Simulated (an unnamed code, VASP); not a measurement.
**Sr2TeS in VASP and in the unnamed code**

POSCAR

```
Sr2TeS
1.0
    2.2465289634      1.2970341018      7.4009441637
   -2.2465289634      1.2970341018      7.4009441637
    0.0000000000     -2.5940682036      7.4009441637
S Te Sr
1 1 2
Direct
    1.0000000000      0.0000000000      0.0000000000
    0.5000000000      0.5000000000      0.5000000000
    0.2577830260      0.2577830260      0.2577830260
    0.7422169740      0.7422169740      0.7422169740
```

Contents of INCAR.step1:

```
PREC = Accurate
ENCUT = 520
ISMEAR = 0
SIGMA = 0.01
LREAL = False
LASPH = True
NELM = 60
NBANDS = 24
GGA = PE
ALGO = Normal
EDIFF = 1E-4
LWAVE = True
LCHARG = False
```

The input INCAR.step2:

```
PREC = Accurate
ENCUT = 520
EDIFF = 1E-6
ISMEAR = 0
SIGMA = 0.01
LREAL = False
LASPH = True
NELM = 60
ALGO = Normal
ISIF = 2
LWAVE = False
LCHARG = True
METAGGA = R2SCAN
LMIXTAU = True
LELF = True
LVHAR = True
NBANDS = 24
ISTART = 1
```

KPOINTS

```
Automatic mesh
0
Gamma
  6 6 6
```

Input for the unnamed code:

```yaml
crystal:
  lattice:
    - [2.2465289634, 1.2970341018, 7.4009441637]
    - [-2.2465289634, 1.2970341018, 7.4009441637]
    - [0.0, -2.5940682036, 7.4009441637]
  atoms:
    - { symbol: S, position: [1.0, 0.0, 0.0] }
    - { symbol: Te, position: [0.5, 0.5, 0.5] }
    - { symbol: Sr, position: [0.257783026, 0.257783026, 0.257783026] }
    - { symbol: Sr, position: [0.742216974, 0.742216974, 0.742216974] }
kpoints:
  mp_grid: { grid: [6, 6, 6] }
hamiltonian:
  xc: r2scan
scf:
  occupations: { method: fixed }
  n_extra_bands: 5
output:
  forces: true
  stress: true
  eigenvalues: true
```

Alike in both runs: task single point; functional r2SCAN; k mesh 6 × 6 × 6; no spin polarisation.

|  | VASP | unnamed code |
| --- | --- | --- |
| version | VASP 6.6.1 | unnamed code |
| potentials or method | VASP PAW PBE potentials, release 64 (S, Te, Sr_sv) | plane waves, PAW |
| plane-wave cutoff (eV) | 520 | 500 |
| occupations | gaussian, width 0.01 eV | fixed |
| valence electrons in the cell | 32 | 42 |

The unnamed code gave:

| Item | Value |
| --- | --- |
| gap on the k mesh at the Fermi level (eV) | 2.07 |
| pressure (GPa) | 0.0 |

Question: What did VASP give for the same quantities?

Answer: gap on the k mesh at the Fermi level (eV): 2.05; pressure (GPa): 0.1.

VASP's potentials were made for PBE, not for r2SCAN. VASP's potentials hold 32 valence electrons a cell and the unnamed code's 42, so a difference there can come from the potentials and not from the codes.

Spin-orbit coupling is off throughout.

Time and hardware:

|  | VASP | unnamed code |
| --- | --- | --- |
| wall time | not given | 9.6 s |
| run on | 1 core | 2 threads |
| processor | Intel Xeon Platinum 8259CL (Skylake/Cascade Lake) | Arm Neoverse V1 |
| launch command | `mpirun -np 1 vasp_std > vasp.out` | `dft run input.yaml --threads 2 --pin off --max-ram 2764MiB --backend cpu --events-out ev --progress --plain --runs-dir out` |

Each run was timed once on a host shared with other jobs, which can slow it. A run may also have computed things that aren't shown. The unnamed code was a development build.
